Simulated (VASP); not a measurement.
NbPb, 4 atoms in the cell. It takes space group P4/mmm (No. 123, tetragonal). The conventional cell has a = 3.231 Å, b = 3.231 Å, c = 4.570 Å, α = 90.00°, β = 90.00°, γ = 90.00°. Nb (site symmetry 4/mmm) has 4 Nb at 3.23 Å and 8 Pb at 3.23 Å within 4.3 Å. Pb (site symmetry 4/mmm) has 8 Nb at 3.23 Å and 4 Pb at 3.23 Å within 4.3 Å. 

- Program: VASP 6.6.1
- Task: relaxation of volume and atoms at fixed shape
- Functional: PBEsol
- Potentials or basis: VASP PAW PBE potentials, release 64 (Nb_sv, Pb_d)
- Cutoff: 500 eV
- k mesh: 5 × 5 × 5
- Occupations: gaussian, width 0.05 eV
- Spin: no spin polarisation
- Dipole correction: no
- Further INCAR settings: ALGO = Normal; EDIFF = 1e-07; IBRION = 2; EDIFFG = -0.02; NSW = 80; ISIF = 8

Potentials or basis: VASP PAW PBE potentials, release 64 (Nb_sv, Pb_d).

Command:

```console
$ cat potpaw_PBE.64/Nb_sv/POTCAR potpaw_PBE.64/Pb_d/POTCAR > POTCAR
$ mpirun -np 1 vasp_std > vasp.out
```

Hardware: 1 thread of Intel(R) Xeon(R) Processor (Emerald Rapids) (shared host).

Q: How long does it take, and how much memory?

A: Run time: 2.9 min on 1 thread of Intel(R) Xeon(R) Processor (Emerald Rapids), on a shared host, peak memory 0.24 GiB. Counts: scf iterations 52, k points 18, ion steps 4.
